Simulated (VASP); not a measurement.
Input of a VASP 6.6.1 run:

Contents of INCAR:

```
PREC     = Accurate       # precision mode
ENCUT    = 520            # plane-wave cutoff, eV
EDIFF    = 1E-6           # SCF threshold, eV
ISMEAR   = 0              # smearing method
SIGMA    = 0.15           # smearing width, eV
LREAL    = False          # projectors in reciprocal space
LASPH    = True           # aspherical terms in the spheres
NELM     = 100            # most SCF steps
ALGO     = Fast           # electronic algorithm
ISIF     = 2              # what is computed and relaxed
LWAVE    = False          # write WAVECAR
LCHARG   = False          # write CHGCAR
GGA      = PS             # functional
NBANDS   = 18             # bands
```

Contents of KPOINTS:

```
regular mesh
0
Gamma
  18 18 6
```

Contents of POSCAR:

```
Al3Cu
1.0
    2.7796830098      0.0000000000      0.0000000000
    0.0000000000      2.7796830098      0.0000000000
    0.0000000000      0.0000000000      7.6029571177
Al Cu
3 1
Direct
    0.0000000000      0.0000000000      0.5131527771
    0.5000000000      0.5000000000      0.2338411977
    0.5000000000      0.5000000000      0.7924643565
    0.0000000000      0.0000000000      0.0000000000
```

Potentials or basis: VASP PAW PBE potentials, release 64 (Al, Cu).

Launch:

```sh
$ cat potpaw_PBE.64/Al/POTCAR potpaw_PBE.64/Cu/POTCAR > POTCAR
$ mpirun -np 1 vasp_std > vasp.out
```

What does it give for the band gap on the k mesh?

Zero (bands 10 and 11 overlap by 6.09 eV).

What does it give for the pressure?

0.4 GPa.

Stress tensor (GPa, compression positive):
```
0.51 0.00 0.00
0.00 0.51 0.00
0.00 0.00 0.07
```

Caveat: the cell differs from its parent crystal (all Al atoms moved -0.100 Å, as atom 1 towards its neighbour atom 4 (Cu) at 3.801 Å); the PAW data sets were made with another functional, which shifts forces and pressure a little.

Run time: the PBEsol single point behind this (4 atoms in its input) took 4.3 min of wall time on one MPI rank of Intel Xeon Platinum 8259CL (Skylake/Cascade Lake). The host was shared, so the time is rough.
